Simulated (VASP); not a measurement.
Set up this calculation in VASP 6.6.1, as the native input.

| Quantity | Value |
| --- | --- |
| Task | single point |
| Functional | r2SCAN |
| Potentials or basis | VASP PAW PBE potentials, release 64 (Cr_pv, F, K_sv, H) |
| Cutoff | 520 eV |
| k mesh | 7 × 7 × 7 |
| Occupations | fermi-dirac, width 0.1 eV |
| Spin | no spin polarisation |
| Dipole correction | no |
| Further INCAR settings | ALGO = Normal; EDIFF = 1e-07; NBANDS = 48 |

The system is K2CrHF6.

```
Cr F K H
1.0
     0.00000    4.01611    4.01611
     4.01611    0.00000    4.01611
     4.01611    4.01611    0.00000
Cr F K H
1 6 2 1
Direct
  0.00000 0.00000 0.00000
  0.77070 0.22930 0.22930
  0.22930 0.77070 0.22930
  0.22930 0.77070 0.77070
  0.77070 0.22930 0.77070
  0.22930 0.22930 0.77070
  0.77070 0.77070 0.22930
  0.25000 0.25000 0.25000
  0.75000 0.75000 0.75000
  0.50000 0.50000 0.50000
```

These files were run (other wordings do the same):

POSCAR

```
K2CrHF6
1.0
    0.0000000000      4.0161068700      4.0161068700
    4.0161068700      0.0000000000      4.0161068700
    4.0161068700      4.0161068700      0.0000000000
Cr F K H
1 6 2 1
Direct
    0.0000000000      0.0000000000      0.0000000000
    0.7707000000      0.2293000000      0.2293000000
    0.2293000000      0.7707000000      0.2293000000
    0.2293000000      0.7707000000      0.7707000000
    0.7707000000      0.2293000000      0.7707000000
    0.2293000000      0.2293000000      0.7707000000
    0.7707000000      0.7707000000      0.2293000000
    0.2500000000      0.2500000000      0.2500000000
    0.7500000000      0.7500000000      0.7500000000
    0.5000000000      0.5000000000      0.5000000000
```

INCAR.step1

```
ALGO = Normal
EDIFF = 1E-4
ENCUT = 520
GGA = PE
ISMEAR = -1
LASPH = T
LCHARG = F
LREAL = F
LWAVE = T
NBANDS = 48
NELM = 100
PREC = Accurate
SIGMA = 0.1
```

INCAR.step2

```
ALGO = Normal
EDIFF = 1E-7
ENCUT = 520
ISIF = 2
ISMEAR = -1
ISTART = 1
LASPH = T
LCHARG = T
LELF = T
LMIXTAU = T
LREAL = F
LVHAR = T
LWAVE = F
METAGGA = R2SCAN
NBANDS = 48
NELM = 100
PREC = Accurate
SIGMA = 0.1
```

KPOINTS

```
k-points
0
Gamma
  7 7 7
```

Potentials or basis: VASP PAW PBE potentials, release 64 (Cr_pv, F, K_sv, H).

Launch:

```bash
$ cat potpaw_PBE.64/Cr_pv/POTCAR potpaw_PBE.64/F/POTCAR potpaw_PBE.64/K_sv/POTCAR potpaw_PBE.64/H/POTCAR > POTCAR
$ cp INCAR.step1 INCAR
$ mpirun -np 1 vasp_std > vasp.out
$ cp INCAR.step2 INCAR
$ mpirun -np 1 vasp_std > vasp.out
```

Results of the run:

- Pressure: 1.2 GPa
- Largest force: 0.407 eV/Å
- Band gap on the k mesh: zero (an odd number of electrons rules out a gap without spin polarisation)

Caveat: the PAW data sets were made with another functional, which shifts forces and pressure a little; an odd number of electrons without spin polarisation forces a metal; a magnetic or distorted state may lie lower; the run has no spin polarisation; semilocal functionals often make such compounds metallic where correlation or magnetic order opens a gap, which also shifts bond lengths.

Wall time 15 min on 1 thread of Intel(R) Xeon(R) Platinum 8488C (Sapphire Rapids) (shared host), peak memory 0.35 GiB.
